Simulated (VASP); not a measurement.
# AcS (Pm-3m) in VASP: notebook

The runs below take AcS through single point, with PBEsol.

Program: VASP 6.6.1. These are calculated values, not measurements. Logs are shortened: lines on timing, memory, paths and dates and some standing lists are left out, and cuts for length are marked.

**1. The cell of the first run**

Symmetry: Pm-3m, No. 221, cubic system. Conventional cell: a = 3.730 Å, b = 3.730 Å, c = 3.730 Å, α = 90.00°, β = 90.00°, γ = 90.00°. Ac (site symmetry m-3m) has 8 S at 3.23 Å and 6 Ac at 3.73 Å within 4.2 Å. S (site symmetry m-3m) has 8 Ac at 3.23 Å and 6 S at 3.73 Å within 4.2 Å.

**2. Single point, PBEsol**

File INCAR:

```
SYSTEM = AcS
PREC     = Accurate       ! precision mode
ENCUT    = 520            ! plane-wave cutoff, eV
EDIFF    = 1E-6           ! SCF threshold, eV
ISMEAR   = 0              ! smearing method
SIGMA    = 0.05           ! smearing width, eV
LREAL    = .False.        ! projectors in reciprocal space
LASPH    = .True.         ! aspherical terms in the spheres
NELM     = 100            ! most SCF steps
ALGO     = Normal         ! electronic algorithm
ISIF     = 2              ! what is computed and relaxed
LWAVE    = .False.        ! write WAVECAR
LCHARG   = .False.        ! write CHGCAR
GGA      = PS             ! functional
NBANDS   = 16             ! bands
```

File KPOINTS:

```
regular mesh
0
Gamma
  10 10 10
  0 0 0
```

File POSCAR:

```
AcS
1.0
    3.7295828571      0.0000000000      0.0000000000
    0.0000000000      3.7295828571      0.0000000000
    0.0000000000      0.0000000000      3.7295828571
Ac S
1 1
Direct
    0.0000000000      0.0000000000      0.0000000000
    0.5000000000      0.5000000000      0.5000000000
```

Potentials or basis: VASP PAW PBE potentials, release 64 (Ac, S).

Started as:

```console
$ cat potpaw_PBE.64/Ac/POTCAR potpaw_PBE.64/S/POTCAR > POTCAR
$ mpirun -np 1 vasp_std > vasp.out
```

OUTCAR:

```text
SYSTEM = AcS
   PREC = Accurate
   ENCUT = 520
   EDIFF = 1E-6
   ISMEAR = 0
   LREAL = .False.
   LASPH = .True.
   NELM = 100
   ISIF = 2
   GGA = PS

 ion  position               nearest neighbor table
   1  0.000  0.000  0.000-   2 3.23   2 3.23   2 3.23   2 3.23   2 3.23   2 3.23   2 3.23   2 3.23

   2  0.500  0.500  0.500-   1 3.23   1 3.23   1 3.23   1 3.23   1 3.23   1 3.23   1 3.23   1 3.23

  LATTYP: Found a simple cubic cell.
 ALAT       =     3.7295828571

  Lattice vectors:

 A1 = (   3.7295828571,   0.0000000000,   0.0000000000)
 A2 = (   0.0000000000,   3.7295828571,   0.0000000000)
 A3 = (   0.0000000000,   0.0000000000,   3.7295828571)

Analysis of symmetry for initial positions (statically):
=====================================================================
 Subroutine PRICEL returns:
 Original cell was already a primitive cell.

 Routine SETGRP: Setting up the symmetry group for a
 simple cubic supercell.

 Subroutine GETGRP returns: Found 48 space group operations
 (whereof 48 operations were pure point group operations)
 out of a pool of 48 trial point group operations.

The static configuration has the point symmetry O_h .

Analysis of symmetry for dynamics (positions and initial velocities):
=====================================================================
 Subroutine PRICEL returns:
 Original cell was already a primitive cell.

 Routine SETGRP: Setting up the symmetry group for a
 simple cubic supercell.

 Subroutine GETGRP returns: Found 48 space group operations
 (whereof 48 operations were pure point group operations)
 out of a pool of 48 trial point group operations.

The dynamic configuration has the point symmetry O_h .

 Subroutine INISYM returns: Found 48 space group operations
 (whereof 48 operations are pure point group operations),
 and found     1 'primitive' translations

----------------------------------------------------------------------------------------

                                     Primitive cell

  volume of cell :      51.8777

  direct lattice vectors                    reciprocal lattice vectors
     3.729582857  0.000000000  0.000000000     0.268126501  0.000000000  0.000000000
     0.000000000  3.729582857  0.000000000     0.000000000  0.268126501  0.000000000
     0.000000000  0.000000000  3.729582857     0.000000000  0.000000000  0.268126501

  length of vectors
     3.729582857  3.729582857  3.729582857     0.268126501  0.268126501  0.268126501

  position of ions in fractional coordinates (direct lattice)
     0.000000000  0.000000000  0.000000000
     0.500000000  0.500000000  0.500000000

  ion indices of the primitive-cell ions
   primitive index   ion index
                 1           1
                 2           2

----------------------------------------------------------------------------------------

 KPOINTS: regular mesh

Automatic generation of k-mesh.
 Grid dimensions read from file:
 generate k-points for:   10   10   10

 Generating k-lattice:

  Cartesian coordinates                     Fractional coordinates (reciprocal lattice)
     0.026812650  0.000000000  0.000000000     0.100000000  0.000000000  0.000000000
     0.000000000  0.026812650  0.000000000     0.000000000  0.100000000  0.000000000
     0.000000000  0.000000000  0.026812650     0.000000000  0.000000000  0.100000000

  Length of vectors
     0.026812650  0.026812650  0.026812650

  Shift w.r.t. Gamma in fractional coordinates (k-lattice)
     0.000000000  0.000000000  0.000000000

 Subroutine IBZKPT returns following result:
 ===========================================

 Found     56 irreducible k-points:

 Following reciprocal coordinates:
            Coordinates               Weight
  0.000000  0.000000  0.000000      1.000000
  0.100000  0.000000  0.000000      6.000000
  0.200000  0.000000  0.000000      6.000000
  0.300000  0.000000  0.000000      6.000000
  0.400000  0.000000  0.000000      6.000000
  0.500000  0.000000  0.000000      3.000000
[... 16 lines left out ...]
  0.200000  0.100000  0.100000     24.000000
  0.300000  0.100000  0.100000     24.000000
 [... further k-points ...]
   k-points           NKPTS =     56   k-points in BZ     NKDIM =     56   number of bands    NBANDS=     16
   number of dos      NEDOS =    301   number of ions     NIONS =      2
   total plane-waves  NPLWV =  21952
   dimension x,y,z NGX =    28 NGY =   28 NGZ =   28
   dimension x,y,z NGXF=    56 NGYF=   56 NGZF=   56
   ions per type =               1   1
   NGX,Y,Z   is equivalent  to a cutoff of  12.48, 12.48, 12.48 a.u.
   NGXF,Y,Z  is equivalent  to a cutoff of  24.96, 24.96, 24.96 a.u.
 SYSTEM =  AcS
   PREC   = accura    normal or accurate (medium, high low for compatibility)
   ISTART =      0    job   : 0-new  1-cont  2-samecut
   ICHARG =      2    charge: 1-file 2-atom 10-const
   ISPIN  =      1    spin polarized calculation?
   LNONCOLLINEAR =      F non collinear calculations
   LSORBIT =      F    spin-orbit coupling
   LASPH  =      T    aspherical Exc in radial PAW
   ENCUT  =  520.0 eV  38.22 Ry    6.18 a.u.   6.93  6.93  6.93*2*pi/ulx,y,z
   NELM   =    100;   NELMIN=  2; NELMDL= -5     # of ELM steps
   EDIFF  = 0.1E-05   stopping-criterion for ELM
   LREAL  =      F    real-space projection
   EDIFFG = 0.1E-04   stopping-criterion for IOM
   NSW    =      0    number of steps for IOM
   IBRION =     -1    ionic relax: 0-MD 1-quasi-New 2-CG
   NFREE  =      0    steps in history (QN), initial steepest desc. (CG)
   ISIF   =      2    stress and relaxation
   ISYM   =      2    0-nonsym 1-usesym 2-fastsym
   POTIM  = 0.5000    time-step for ionic-motion
   TEBEG  =    0.0;   TEEND  =   0.0 temperature during run
   PSTRESS=    0.0 pullay stress
   NELECT =      17.0000    total number of electrons
   NUPDOWN=      -1.0000    fix difference up-down
   EMIN   =  10.00;   EMAX   =-10.00  energy-range for DOS
[... 5 lines left out ...]
     AMIX     =   0.40;   BMIX     =  1.00
     AMIX_MAG =   1.60;   BMIX_MAG =  1.00
  volume/ion in A,a.u.               =      25.94       175.04
  Fermi-wavevector in a.u.,A,eV,Ry     =   1.128663  2.132863 17.332186  1.273880
  Thomas-Fermi vector in A             =   2.265354
   LORBIT       =      0    0 simple, 1 ext, 2 COOP (PROOUT), +10 PAW based schemes
   GGA     = PS    functional components
   LHFCALC =     F    Hartree Fock is set to
   AEXX    =    0.0000 exact exchange contribution
   IVDW    =     0    specifies the selected vdW correction
   LEPSILON=     F    determine dielectric tensor
   LRPA    =     F    only Hartree local field effects (RPA)
 non-spin polarized calculation
 Gauss-broadening in eV      SIGMA  =   0.05
  energy-cutoff  :      520.00
  volume of cell :       51.88
 maximum number of plane-waves:      1414
 NGX is ok and might be reduce to    28
   NGX = 13   NGY = 13   NGZ = 13

 number of electron      17.0000003 magnetization

 Free energy of the ion-electron system (eV)
  ---------------------------------------------------
  ext. energy  EPLUGINS =         0.00000000
  ---------------------------------------------------
  free energy    TOTEN  =       -12.42810545 eV

  energy without entropy =      -12.42538995  energy(sigma->0) =      -12.42674770

 E-fermi :   8.4397     XC(G=0): -10.6306

 val. band max:        8.4312743615   @ k =   0.3000   0.3000   0.0000
 cond. band min:       8.4424434108   @ k =   0.5000   0.2000   0.0000
 fundamental gap:      0.0111690493
 Fermi energy:         8.4396749635

 k-point     1 :       0.0000    0.0000    0.0000
  band No.  band energies     occupation
      1     -27.4378      2.00000
      2      -6.7428      2.00000
      3      -6.7428      2.00000
      4      -6.7428      2.00000
      5      -5.5745      2.00000
      6       5.6754      2.00000
[... 8 lines left out ...]
     15      13.0937      0.00000
     16      13.0937      0.00000

 k-point     2 :       0.1000    0.0000    0.0000
  band No.  band energies     occupation
      1     -27.4306      2.00000
      2      -7.0566      2.00000
      3      -6.7264      2.00000
      4      -6.7264      2.00000
      5      -5.3016      2.00000
      6       5.0768      2.00000
[... 8 lines left out ...]
     15      13.0754      0.00000
     16      13.4558      0.00000

 k-point     3 :       0.2000    0.0000    0.0000
  band No.  band energies     occupation
      1     -27.4117      2.00000
      2      -7.6123      2.00000
      3      -6.6832      2.00000
      4      -6.6832      2.00000
      5      -4.8363      2.00000
      6       4.0600      2.00000
[... 8 lines left out ...]
     15      13.0350      0.00000
     16      13.8593      0.00000

 k-point     4 :       0.3000    0.0000    0.0000
  band No.  band energies     occupation
      1     -27.3882      2.00000
      2      -8.1179      2.00000
      3      -6.6287      2.00000
      4      -6.6287      2.00000
      5      -4.4068      2.00000
      6       3.1272      2.00000
[... 8 lines left out ...]
     15      12.9948      0.00000
     16      13.6684      0.00000
[... 324 lines left out ...]
 k-point    22 :       0.1000    0.1000    0.1000
  band No.  band energies     occupation
      1     -27.4164      2.00000
      2      -7.2207      2.00000
      3      -6.8506      2.00000
      4      -6.8506      2.00000
      5      -4.9362      2.00000
      6       4.6893      2.00000
[... 8 lines left out ...]
     15      13.3260      0.00000
     16      13.5536      0.00000

 k-point    23 :       0.2000    0.1000    0.1000
  band No.  band energies     occupation
      1     -27.3977      2.00000
      2      -7.5857      2.00000
      3      -6.8963      2.00000
      4      -6.8047      2.00000
      5      -4.6338      2.00000
      6       4.0308      2.00000
[... 8 lines left out ...]
     15      13.0468      0.00000
     16      13.5876      0.00000

 k-point    24 :       0.3000    0.1000    0.1000
  band No.  band energies     occupation
      1     -27.3744      2.00000
      2      -8.0372      2.00000
      3      -6.8245      2.00000
      4      -6.7467      2.00000
      5      -4.3654      2.00000
      6       3.3054      2.00000
[... 8 lines left out ...]
     15      12.6435      0.00000
     16      13.4600      0.00000

 [... further k-points ...]

------------------------ aborting loop because EDIFF is reached ----------------------------------------

  FORCE on cell =-STRESS in cart. coord.  units (eV):
  Direction    XX          YY          ZZ          XY          YZ          ZX
  --------------------------------------------------------------------------------------
  -------------------------------------------------------------------------------------
  Total       -1.3782238     -1.3782238     -1.3782238      0.0000000     -0.0000000      0.0000000
  in kB      -42.5646963    -42.5646963    -42.5646963      0.0000000     -0.0000000      0.0000000
  external PRESSURE =     -42.5646963 kB  Pullay stress =       0.0000000 kB

 VOLUME and BASIS-vectors are now :
 -----------------------------------------------------------------------------
  energy-cutoff  :      520.00
  volume of cell :       51.88
      direct lattice vectors                 reciprocal lattice vectors
     3.729582857  0.000000000  0.000000000     0.268126501  0.000000000  0.000000000
     0.000000000  3.729582857  0.000000000     0.000000000  0.268126501  0.000000000
     0.000000000  0.000000000  3.729582857     0.000000000  0.000000000  0.268126501

 POSITION                                       TOTAL-FORCE (eV/Angst)
 -----------------------------------------------------------------------------------
      0.00000      0.00000      0.00000         0.000000      0.000000      0.000000
      1.86479      1.86479      1.86479         0.000000      0.000000      0.000000
 -----------------------------------------------------------------------------------
    total drift:                                0.000000      0.000000      0.000000

  FREE ENERGIE OF THE ION-ELECTRON SYSTEM (eV)
  ---------------------------------------------------
  free  energy   TOTEN  =       -12.4281054458 eV

  energy  without entropy=      -12.4253899542  energy(sigma->0) =      -12.42674770
```

Wall time 16 s (1 thread of Intel Xeon 6975P-C (Granite Rapids), shared host); peak memory 0.2 GiB.

Results:

* Free energy: -12.4281 eV
* Pressure: -4.3 GPa
* Band gap on the k mesh: zero (an odd number of electrons rules out a gap without spin polarisation)

Levels at points of the mesh, in eV from the Fermi level:
```
           k point  band 6  band 7  band 8  band 9  band 10  band 11  band 12  band 13
(0.00, 0.00, 0.00)   -2.76   -2.76   -2.76   -1.66    -1.66     0.59     4.18     4.18
(0.50, 0.00, 0.00)   -6.20   -3.50   -3.50   -0.48     1.73     3.65     3.80     3.93
(0.50, 0.50, 0.00)   -4.01   -4.01   -2.84   -1.08     0.80     1.82     1.82     3.90
(0.50, 0.50, 0.50)   -5.85   -5.85   -5.85    4.16     4.16     4.16     5.14     5.51
```

Caveat: the cell stands under tension; the PAW data sets were made with another functional, which shifts forces and pressure a little; spin-orbit coupling is left out, which moves the levels of the heavy elements; an odd number of electrons without spin polarisation forces a metal; a magnetic or distorted state may lie lower.

**3. Single point, PBEsol (24.36 Å³/atom)**

This run uses another cell than the first one, of 24.36 Å³/atom.

File INCAR:

```
PREC = Accurate
ENCUT = 520
EDIFF = 1E-6
ISMEAR = 0
SIGMA = 0.05
LREAL = False
LASPH = True
NELM = 60
ALGO = Normal
ISIF = 2
LWAVE = False
LCHARG = False
GGA = PS
NBANDS = 16
```

File KPOINTS:

```
Automatic mesh
0
Gamma
  10 10 10
```

File POSCAR:

```
AcS
1.0
    3.6522906704      0.0000000000      0.0000000000
    0.0000000000      3.6522906704      0.0000000000
    0.0000000000      0.0000000000      3.6522906704
Ac S
1 1
Direct
    0.0000000000      0.0000000000      0.0000000000
    0.5000000000      0.5000000000      0.5000000000
```

Potentials or basis: VASP PAW PBE potentials, release 64 (Ac, S).

Started as:

```console
$ cat potpaw_PBE.64/Ac/POTCAR potpaw_PBE.64/S/POTCAR > POTCAR
$ mpirun -np 1 vasp_std > vasp.out
```

It took 15 s on 1 thread of Intel Xeon 6975P-C (Granite Rapids), shared host; peak memory 0.2 GiB.

Results (log left out):

- Free energy: -12.4717 eV
- Pressure: 0.0 GPa
- Band gap on the k mesh: zero (an odd number of electrons rules out a gap without spin polarisation)

Levels at points of the mesh, in eV from the Fermi level:
| k point | band 6 | band 7 | band 8 | band 9 | band 10 | band 11 |
| --- | --- | --- | --- | --- | --- | --- |
| (0.00, 0.00, 0.00) | -2.78 | -2.78 | -2.78 | -1.84 | -1.84 | 1.09 |
| (0.50, 0.00, 0.00) | -6.45 | -3.65 | -3.65 | -0.54 | 1.55 | 3.75 |
| (0.50, 0.50, 0.00) | -4.06 | -4.06 | -2.94 | -1.11 | 0.90 | 1.82 |
| (0.50, 0.50, 0.50) | -6.19 | -6.19 | -6.19 | 4.37 | 4.37 | 4.37 |

Caveat: the PAW data sets were made with another functional, which shifts forces and pressure a little; spin-orbit coupling is left out, which moves the levels of the heavy elements; an odd number of electrons without spin polarisation forces a metal; a magnetic or distorted state may lie lower.

**4. Single point, PBEsol (25.20 Å³/atom)**

This run uses another cell than the first one, of 25.20 Å³/atom.

File INCAR:

```
SYSTEM = AcS
  PREC = Accurate
  ENCUT = 520
  EDIFF = 1E-6
  ISMEAR = 0
  SIGMA = 0.05
  LREAL = .False.
  LASPH = .True.
  NELM = 60
  ALGO = Normal
  ISIF = 2
  LWAVE = .False.
  LCHARG = .False.
  GGA = PS
  NBANDS = 16
```

File KPOINTS:

```
regular mesh
0
Gamma
  10 10 10
  0 0 0
```

File POSCAR:

```
AcS
1.0
    3.6936792980      0.0000000000      0.0000000000
    0.0000000000      3.6936792980      0.0000000000
    0.0000000000      0.0000000000      3.6936792980
Ac S
1 1
Direct
    0.0000000000      0.0000000000      0.0000000000
    0.5000000000      0.5000000000      0.5000000000
```

Started as:

```console
$ cat potpaw_PBE.64/Ac/POTCAR potpaw_PBE.64/S/POTCAR > POTCAR
$ mpirun -np 1 vasp_std > vasp.out
```

Wall time 15 s (1 thread of Intel Xeon 6975P-C (Granite Rapids), shared host); peak memory 0.19 GiB.

Results (log left out):

```
Free energy            : -12.4591 eV
Pressure               : -2.4 GPa
Band gap on the k mesh : zero (an odd number of electrons rules out a gap without spin polarisation)
```

Levels at points of the mesh, in eV from the Fermi level:
```
           k point  band 5  band 6  band 7  band 8  band 9  band 10  band 11  band 12  band 13  band 14
(0.00, 0.00, 0.00)  -14.13   -2.77   -2.77   -2.77   -1.74    -1.74     0.81     4.22     4.22     4.22
(0.50, 0.00, 0.00)  -12.37   -6.32   -3.57   -3.57   -0.51     1.65     3.69     3.96     3.96     3.98
(0.50, 0.50, 0.00)  -13.53   -4.04   -4.04   -2.89   -1.10     0.85     1.82     1.82     3.96     3.96
(0.50, 0.50, 0.50)  -13.02   -6.01   -6.01   -6.01    4.26     4.26     4.26     5.24     5.61     5.61
```

Caveat: the PAW data sets were made with another functional, which shifts forces and pressure a little; spin-orbit coupling is left out, which moves the levels of the heavy elements; an odd number of electrons without spin polarisation forces a metal; a magnetic or distorted state may lie lower.

**5. The runs side by side**

| cell | gap on the mesh (eV) | pressure (GPa) |
| --- | --- | --- |
| a = 3.730 Å, 2 atoms | none | -4.3 |
| a = 3.652 Å, 2 atoms | none | 0.0 |
| a = 3.694 Å, 2 atoms | none | -2.4 |

Alike in all rows: task single point; level PBEsol; potentials or basis VASP PAW PBE potentials, release 64 (Ac, S); no spin polarisation; k mesh 10 × 10 × 10; cutoff (eV) 520; smearing gaussian 0.05 eV.

Caveats: the PAW data sets were made with another functional, which shifts forces and pressure a little; spin-orbit coupling is left out, which moves the levels of the heavy elements; an odd number of electrons without spin polarisation forces a metal; a magnetic or distorted state may lie lower; the cell stands under tension (at least some runs).

Absolute energies hang on the potentials; compare differences alone.

The gap in the log of VASP goes by the Fermi energy; the results here count the filled bands.